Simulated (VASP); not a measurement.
# SnI2 (Fm-3m) in VASP: single point with LDA

Aim: the single point of SnI2 with LDA.

Everything below comes from runs of VASP 6.6.1. Logs are shortened: lines on timing, memory, paths and dates and some standing lists are left out, and cuts for length are marked.

## (1) The cell of the first run

Symmetry: Fm-3m, No. 225, cubic system. Conventional cell: a = 7.829 Å, b = 7.829 Å, c = 7.829 Å, α = 90.00°, β = 90.00°, γ = 90.00°. Sn (site symmetry m-3m) has 8 I at 3.39 Å within 4.5 Å. I (site symmetry -43m) has 4 Sn at 3.39 Å and 6 I at 3.91 Å within 4.5 Å.

## (2) Single point, LDA

INCAR

```
PREC = Accurate
ENCUT = 500
EDIFF = 1E-6
ISMEAR = 0
SIGMA = 0.01
LREAL = F
LASPH = T
NELM = 120
ALGO = Normal
ISIF = 2
LWAVE = F
LCHARG = F
GGA = CA
NBANDS = 21
GGA_COMPAT = F
```

KPOINTS

```
Automatic mesh
0
Gamma
  4 4 4
```

POSCAR

```
SnI2
1.0
    0.0000000000      3.9144023984      3.9144023984
    3.9144023984      0.0000000000      3.9144023984
    3.9144023984      3.9144023984      0.0000000000
Sn I
1 2
Direct
    0.0000000000      0.0000000000      0.0000000000
    0.2500000000      0.2500000000      0.2500000000
    0.7500000000      0.7500000000      0.7500000000
```

Potentials or basis: VASP PAW LDA potentials, release 64 (Sn_d, I).

Launch:

```sh
$ cat potpaw_LDA.64/Sn_d/POTCAR potpaw_LDA.64/I/POTCAR > POTCAR
$ mpirun -np 1 vasp_std > vasp.out
```

OUTCAR:

```text
PREC = Accurate
   ENCUT = 500
   EDIFF = 1E-6
   ISMEAR = 0
   LREAL = F
   LASPH = T
   NELM = 120
   ISIF = 2
   GGA = CA

 ion  position               nearest neighbor table
   1  0.000  0.000  0.000-   3 3.39   3 3.39   3 3.39   2 3.39   3 3.39   2 3.39   2 3.39   2 3.39

   2  0.250  0.250  0.250-   1 3.39   1 3.39   1 3.39   1 3.39
   3  0.750  0.750  0.750-   1 3.39   1 3.39   1 3.39   1 3.39

  LATTYP: Found a face centered cubic cell.
 ALAT       =     7.8288047968

  Lattice vectors:

 A1 = (   0.0000000000,   3.9144023984,   3.9144023984)
 A2 = (   3.9144023984,   0.0000000000,   3.9144023984)
 A3 = (   3.9144023984,   3.9144023984,   0.0000000000)

Analysis of symmetry for initial positions (statically):
=====================================================================
 Subroutine PRICEL returns:
 Original cell was already a primitive cell.

 Routine SETGRP: Setting up the symmetry group for a
 face centered cubic supercell.

 Subroutine GETGRP returns: Found 48 space group operations
 (whereof 48 operations were pure point group operations)
 out of a pool of 48 trial point group operations.

The static configuration has the point symmetry O_h .

Analysis of symmetry for dynamics (positions and initial velocities):
=====================================================================
 Subroutine PRICEL returns:
 Original cell was already a primitive cell.

 Routine SETGRP: Setting up the symmetry group for a
 face centered cubic supercell.

 Subroutine GETGRP returns: Found 48 space group operations
 (whereof 48 operations were pure point group operations)
 out of a pool of 48 trial point group operations.

The dynamic configuration has the point symmetry O_h .

 Subroutine INISYM returns: Found 48 space group operations
 (whereof 48 operations are pure point group operations),
 and found     1 'primitive' translations

----------------------------------------------------------------------------------------

                                     Primitive cell

  volume of cell :     119.9572

  direct lattice vectors                    reciprocal lattice vectors
     0.000000000  3.914402398  3.914402398    -0.127733419  0.127733419  0.127733419
     3.914402398  0.000000000  3.914402398     0.127733419 -0.127733419  0.127733419
     3.914402398  3.914402398  0.000000000     0.127733419  0.127733419 -0.127733419

  length of vectors
     5.535800960  5.535800960  5.535800960     0.221240771  0.221240771  0.221240771

  position of ions in fractional coordinates (direct lattice)
     0.000000000  0.000000000  0.000000000
     0.250000000  0.250000000  0.250000000
     0.750000000  0.750000000  0.750000000

  ion indices of the primitive-cell ions
   primitive index   ion index
                 1           1
                 2           2
                 3           3

----------------------------------------------------------------------------------------

 KPOINTS: Automatic mesh

Automatic generation of k-mesh.
 Grid dimensions read from file:
 generate k-points for:    4    4    4

 Generating k-lattice:

  Cartesian coordinates                     Fractional coordinates (reciprocal lattice)
    -0.031933355  0.031933355  0.031933355     0.250000000  0.000000000  0.000000000
     0.031933355 -0.031933355  0.031933355     0.000000000  0.250000000  0.000000000
     0.031933355  0.031933355 -0.031933355     0.000000000  0.000000000  0.250000000

  Length of vectors
     0.055310193  0.055310193  0.055310193

  Shift w.r.t. Gamma in fractional coordinates (k-lattice)
     0.000000000  0.000000000  0.000000000

 Subroutine IBZKPT returns following result:
 ===========================================

 Found      8 irreducible k-points:

 Following reciprocal coordinates:
            Coordinates               Weight
  0.000000  0.000000  0.000000      1.000000
  0.250000  0.000000  0.000000      8.000000
  0.500000  0.000000  0.000000      4.000000
  0.250000  0.250000  0.000000      6.000000
  0.500000  0.250000  0.000000     24.000000
 -0.250000  0.250000  0.000000     12.000000
  0.500000  0.500000  0.000000      3.000000
 -0.250000  0.500000  0.250000      6.000000
   k-points           NKPTS =      8   k-points in BZ     NKDIM =      8   number of bands    NBANDS=     21
   number of dos      NEDOS =    301   number of ions     NIONS =      3
   total plane-waves  NPLWV =  64000
   dimension x,y,z NGX =    40 NGY =   40 NGZ =   40
   dimension x,y,z NGXF=    80 NGYF=   80 NGZF=   80
   ions per type =               1   2
   NGX,Y,Z   is equivalent  to a cutoff of  12.01, 12.01, 12.01 a.u.
   NGXF,Y,Z  is equivalent  to a cutoff of  24.02, 24.02, 24.02 a.u.
 SYSTEM =  unknown system
   PREC   = accura    normal or accurate (medium, high low for compatibility)
   ISTART =      0    job   : 0-new  1-cont  2-samecut
   ICHARG =      2    charge: 1-file 2-atom 10-const
   ISPIN  =      1    spin polarized calculation?
   LNONCOLLINEAR =      F non collinear calculations
   LSORBIT =      F    spin-orbit coupling
   LASPH  =      T    aspherical Exc in radial PAW
   ENCUT  =  500.0 eV  36.75 Ry    6.06 a.u.  10.09 10.09 10.09*2*pi/ulx,y,z
   NELM   =    120;   NELMIN=  2; NELMDL= -5     # of ELM steps
   EDIFF  = 0.1E-05   stopping-criterion for ELM
   LREAL  =      F    real-space projection
   EDIFFG = 0.1E-04   stopping-criterion for IOM
   NSW    =      0    number of steps for IOM
   IBRION =     -1    ionic relax: 0-MD 1-quasi-New 2-CG
   NFREE  =      0    steps in history (QN), initial steepest desc. (CG)
   ISIF   =      2    stress and relaxation
   ISYM   =      2    0-nonsym 1-usesym 2-fastsym
   POTIM  = 0.5000    time-step for ionic-motion
   TEBEG  =    0.0;   TEEND  =   0.0 temperature during run
   PSTRESS=    0.0 pullay stress
   NELECT =      28.0000    total number of electrons
   NUPDOWN=      -1.0000    fix difference up-down
   EMIN   =  10.00;   EMAX   =-10.00  energy-range for DOS
   EFERMI =   0.00;   METHOD = LEGACY
   ISMEAR =     0;   SIGMA  =   0.01  broadening in eV -4-tet -1-fermi 0-gaus
   EFERMI_NEDOS =   21; number of points for ismear=-14 and -15
   IALGO  =     38    algorithm
   IMIX   =      4    mixing-type and parameters
     AMIX     =   0.40;   BMIX     =  1.00
     AMIX_MAG =   1.60;   BMIX_MAG =  1.00
  volume/ion in A,a.u.               =      39.99       269.84
  Fermi-wavevector in a.u.,A,eV,Ry     =   1.007980  1.904807 13.823849  1.016024
  Thomas-Fermi vector in A             =   2.140819
   LORBIT       =      0    0 simple, 1 ext, 2 COOP (PROOUT), +10 PAW based schemes
   GGA     = CA    functional components
   LHFCALC =     F    Hartree Fock is set to
   AEXX    =    0.0000 exact exchange contribution
   IVDW    =     0    specifies the selected vdW correction
   LEPSILON=     F    determine dielectric tensor
   LRPA    =     F    only Hartree local field effects (RPA)
 non-spin polarized calculation
 Gauss-broadening in eV      SIGMA  =   0.01
  energy-cutoff  :      500.00
  volume of cell :      119.96
 maximum number of plane-waves:      3071
   NGX = 21   NGY = 21   NGZ = 21

 number of electron      28.0000009 magnetization

 Free energy of the ion-electron system (eV)
  ---------------------------------------------------
  ext. energy  EPLUGINS =         0.00000000
  ---------------------------------------------------
  free energy    TOTEN  =        -9.50888372 eV

  energy without entropy =       -9.50888372  energy(sigma->0) =       -9.50888372

 E-fermi :   3.2562     XC(G=0):  -8.5939

 val. band max:        3.1149782333   @ k =   0.5000   0.5000   0.0000
 cond. band min:       4.4054810350   @ k =   0.2500   0.2500   0.0000
 fundamental gap:      1.2905028017
 Fermi energy:         3.2561900195

 k-point     1 :       0.0000    0.0000    0.0000
  band No.  band energies     occupation
      1     -18.1387      2.00000
      2     -18.1387      2.00000
      3     -18.1387      2.00000
      4     -18.1383      2.00000
      5     -18.1383      2.00000
      6      -9.3636      2.00000
      7      -8.0689      2.00000
      8      -2.1649      2.00000
      9       0.7405      2.00000
     10       0.7405      2.00000
     11       0.7405      2.00000
     12       1.7740      2.00000
     13       1.7740      2.00000
     14       1.7740      2.00000
     15       4.7597      0.00000
     16       4.7597      0.00000
     17       4.7597      0.00000
     18       8.6262      0.00000
     19       8.6262      0.00000
     20       8.7087      0.00000
     21      12.9839      0.00000

 k-point     2 :       0.2500    0.0000    0.0000
  band No.  band energies     occupation
      1     -18.1392      2.00000
      2     -18.1386      2.00000
      3     -18.1386      2.00000
      4     -18.1381      2.00000
      5     -18.1381      2.00000
      6      -9.1599      2.00000
      7      -8.2328      2.00000
      8      -2.7450      2.00000
      9       0.5760      2.00000
     10       0.6690      2.00000
     11       0.6690      2.00000
     12       1.5756      2.00000
     13       1.5756      2.00000
     14       2.6224      2.00000
     15       5.2360      0.00000
     16       5.2360      0.00000
     17       5.2488      0.00000
     18       9.4947      0.00000
     19       9.4947      0.00000
     20       9.6706      0.00000
     21      11.3658      0.00000

 k-point     3 :       0.5000    0.0000    0.0000
  band No.  band energies     occupation
      1     -18.1396      2.00000
      2     -18.1386      2.00000
      3     -18.1386      2.00000
      4     -18.1378      2.00000
      5     -18.1378      2.00000
      6      -8.6927      2.00000
      7      -8.6589      2.00000
      8      -3.2338      2.00000
      9       0.6384      2.00000
     10       0.6384      2.00000
     11       0.7061      2.00000
     12       1.3443      2.00000
     13       1.3443      2.00000
     14       2.8059      2.00000
     15       5.9152      0.00000
     16       5.9152      0.00000
     17       6.5123      0.00000
     18       9.1888      0.00000
     19       9.9000      0.00000
     20       9.9000      0.00000
     21      11.9018      0.00000

 k-point     4 :       0.2500    0.2500    0.0000
  band No.  band energies     occupation
      1     -18.1396      2.00000
      2     -18.1384      2.00000
      3     -18.1382      2.00000
      4     -18.1382      2.00000
      5     -18.1381      2.00000
      6      -9.1135      2.00000
      7      -8.2397      2.00000
      8      -2.9725      2.00000
      9       0.0500      2.00000
     10       0.0500      2.00000
     11       1.6877      2.00000
     12       1.7504      2.00000
     13       2.3383      2.00000
     14       2.3383      2.00000
     15       4.4055      0.00000
     16       5.7730      0.00000
     17       5.7730      0.00000
     18       9.1153      0.00000
     19       9.5753      0.00000
     20      10.1168      0.00000
     21      11.5630      0.00000

 k-point     5 :       0.5000    0.2500    0.0000
  band No.  band energies     occupation
      1     -18.1397      2.00000
      2     -18.1385      2.00000
      3     -18.1382      2.00000
      4     -18.1382      2.00000
      5     -18.1378      2.00000
      6      -8.7928      2.00000
      7      -8.4875      2.00000
      8      -3.5178      2.00000
      9      -0.0981      2.00000
     10      -0.0334      2.00000
     11       1.4145      2.00000
     12       2.2184      2.00000
     13       2.2951      2.00000
     14       2.4885      2.00000
     15       5.5857      0.00000
     16       6.2259      0.00000
     17       6.2306      0.00000
     18       8.8416      0.00000
     19      10.2468      0.00000
     20      10.9226      0.00000
     21      11.0241      0.00000

 k-point     6 :      -0.2500    0.2500    0.0000
  band No.  band energies     occupation
      1     -18.1391      2.00000
      2     -18.1388      2.00000
      3     -18.1382      2.00000
      4     -18.1382      2.00000
      5     -18.1381      2.00000
      6      -8.8843      2.00000
      7      -8.4381      2.00000
      8      -3.3193      2.00000
      9       0.0591      2.00000
     10       0.5114      2.00000
     11       0.8570      2.00000
     12       1.5717      2.00000
     13       2.3704      2.00000
     14       2.6554      2.00000
     15       5.5372      0.00000
     16       5.7037      0.00000
     17       6.2870      0.00000
     18       8.6051      0.00000
     19      10.2920      0.00000
     20      10.6398      0.00000
     21      12.0376      0.00000

 k-point     7 :       0.5000    0.5000    0.0000
  band No.  band energies     occupation
      1     -18.1405      2.00000
      2     -18.1385      2.00000
      3     -18.1380      2.00000
      4     -18.1377      2.00000
      5     -18.1377      2.00000
      6      -8.8140      2.00000
      7      -8.3956      2.00000
      8      -3.7489      2.00000
      9      -0.3744      2.00000
     10      -0.3744      2.00000
     11       1.4684      2.00000
     12       2.7664      2.00000
     13       2.7664      2.00000
     14       3.1150      2.00000
     15       4.6858      0.00000
     16       6.6547      0.00000
     17       6.6547      0.00000
     18       8.5275      0.00000
     19      10.0191      0.00000
     20      10.2538      0.00000
     21      11.9914      0.00000

 k-point     8 :      -0.2500    0.5000    0.2500
  band No.  band energies     occupation
      1     -18.1391      2.00000
      2     -18.1391      2.00000
      3     -18.1384      2.00000
      4     -18.1381      2.00000
      5     -18.1376      2.00000
      6      -8.6169      2.00000
      7      -8.6169      2.00000
      8      -3.7316      2.00000
      9      -0.5827      2.00000
     10       0.7982      2.00000
     11       0.7982      2.00000
     12       1.9022      2.00000
     13       2.9007      2.00000
     14       2.9657      2.00000
     15       5.9144      0.00000
     16       6.0513      0.00000
     17       6.0513      0.00000
     18       9.1620      0.00000
     19      10.5282      0.00000
     20      10.5282      0.00000
     21      10.7783      0.00000

------------------------ aborting loop because EDIFF is reached ----------------------------------------

  FORCE on cell =-STRESS in cart. coord.  units (eV):
  Direction    XX          YY          ZZ          XY          YZ          ZX
  --------------------------------------------------------------------------------------
  -------------------------------------------------------------------------------------
  Total       -1.7921975     -1.7921975     -1.7921975     -0.0000000      0.0000000      0.0000000
  in kB      -23.9370186    -23.9370186    -23.9370186     -0.0000000      0.0000000      0.0000000
  external PRESSURE =     -23.9370186 kB  Pullay stress =       0.0000000 kB

 VOLUME and BASIS-vectors are now :
 -----------------------------------------------------------------------------
  energy-cutoff  :      500.00
  volume of cell :      119.96
      direct lattice vectors                 reciprocal lattice vectors
     0.000000000  3.914402398  3.914402398    -0.127733419  0.127733419  0.127733419
     3.914402398  0.000000000  3.914402398     0.127733419 -0.127733419  0.127733419
     3.914402398  3.914402398  0.000000000     0.127733419  0.127733419 -0.127733419

 POSITION                                       TOTAL-FORCE (eV/Angst)
 -----------------------------------------------------------------------------------
      0.00000      0.00000      0.00000         0.000000      0.000000     -0.000000
      1.95720      1.95720      1.95720         0.000000      0.000000      0.000000
      5.87160      5.87160      5.87160        -0.000000     -0.000000      0.000000
 -----------------------------------------------------------------------------------
    total drift:                               -0.000000      0.000000      0.000000

  FREE ENERGIE OF THE ION-ELECTRON SYSTEM (eV)
  ---------------------------------------------------
  free  energy   TOTEN  =        -9.5088837222 eV

  energy  without entropy=       -9.5088837222  energy(sigma->0) =       -9.50888372
```

It took 19 s on 1 thread of Intel Xeon 8481C, shared host; peak memory 0.2 GiB.

Results:

```
Free energy            : -9.5089 eV
Pressure               : -2.4 GPa
Band gap on the k mesh : 1.29 eV (least direct gap 1.57 eV)
```

Caveat: the structure was generated, so it needn't be the stable form of SnI2; spin-orbit coupling is left out, which moves the levels of the heavy elements. A k mesh can miss the band edges.
